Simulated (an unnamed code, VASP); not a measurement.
# PC2 in VASP and in the unnamed code

INCAR

```
PREC     = Accurate       # precision mode
ENCUT    = 600            # plane-wave cutoff, eV
EDIFF    = 1E-6           # SCF threshold, eV
ISMEAR   = 0              # smearing method
SIGMA    = 0.1            # smearing width, eV
LREAL    = False          # projectors in reciprocal space
LASPH    = True           # aspherical terms in the spheres
NELM     = 60             # most SCF steps
ALGO     = Normal         # electronic algorithm
ISIF     = 3              # what is computed and relaxed
LWAVE    = False          # write WAVECAR
LCHARG   = False          # write CHGCAR
GGA      = PE             # functional
IBRION   = 2              # ionic algorithm
NSW      = 100            # ionic steps
EDIFFG   = -0.01          # ionic threshold
```

The input KPOINTS:

```
Automatic mesh
0
Gamma
  10 8 14
```

The input POSCAR:

```
PC2
1.0
    3.7441903088      0.0000000000      0.0000000000
    0.0000000000      4.5793811781      0.0000000000
    0.0000000000      0.0000000000      2.8418871534
P C
2 4
Direct
    0.0000000000      0.0000000000      0.0000000000
    0.5000000000      0.5000000000      0.5000000000
    0.1496670854      0.4068361530      0.0000000000
    0.8503329146      0.5931638470      0.0000000000
    0.6496670854      0.0931638470      0.5000000000
    0.3503329146      0.9068361530      0.5000000000
```

Input for the unnamed code:

```yaml
crystal:
  lattice:
    - [3.7441903088, 0.0, 0.0]
    - [0.0, 4.5793811781, 0.0]
    - [0.0, 0.0, 2.8418871534]
  atoms:
    - { symbol: P, position: [0.0, 0.0, 0.0] }
    - { symbol: P, position: [0.5, 0.5, 0.5] }
    - { symbol: C, position: [0.1496670854, 0.406836153, 0.0] }
    - { symbol: C, position: [0.8503329146, 0.593163847, 0.0] }
    - { symbol: C, position: [0.6496670854, 0.093163847, 0.5] }
    - { symbol: C, position: [0.3503329146, 0.906836153, 0.5] }
basis:
  ecutwfc: 420
kpoints:
  mp_grid: { grid: [10, 8, 14] }
hamiltonian:
  xc: pbe
scf:
  occupations: { method: gaussian, width: 0.1 }
output:
  forces: true
  stress: true
  eigenvalues: true
relax:
  adjacent_minimum: "off"
  f_tol: 0.01
  max_steps: 80
  cell: { stress_tol: 0.05 }
```

Change from the starting cell: species swapped into the P2Ru type (Pnnm, No. 58).

Alike in both runs: task relaxation of cell and atoms; functional PBE; k mesh 10 × 8 × 14; occupations gaussian, width 0.1 eV; no spin polarisation.

|  | VASP | unnamed code |
| --- | --- | --- |
| version | VASP 6.6.1 | unnamed code |
| potentials or method | VASP PAW PBE potentials, release 64 (P, C) | scalar-relativistic, plane waves, PAW |
| plane-wave cutoff (eV) | 600 | 420 |
| valence electrons in the cell | 26 | 26 |

The unnamed code gave:

```
gap on the k mesh at the Fermi level, each at its own relaxed structure (eV)  : none
relaxed volume (Å³/atom)                                                      : 8.13
relaxed length of the cell vector where the two differ most in proportion (Å) : 2.844
```

Problem. Which values does VASP return?

Solution. gap on the k mesh at the Fermi level, each at its own relaxed structure (eV): none; relaxed volume (Å³/atom): 8.11; relaxed length of the cell vector where the two differ most in proportion (Å): 2.842.

A gap of «none» marks a metal or a gap that the smearing closes.

Cost of the runs:

- unnamed code: 52 s of wall time on 1 thread of an Arm Neoverse V2, started by `dft run input.yaml --threads 1 --pin off --max-ram 2560MiB --backend cpu --events-out ev --progress --plain --runs-dir out`.

Each run was timed once on a host shared with other jobs, which can slow it. The unnamed code's time covers its whole relaxation, of 4 steps. The unnamed code was a development build. These times show the scale of the cost.
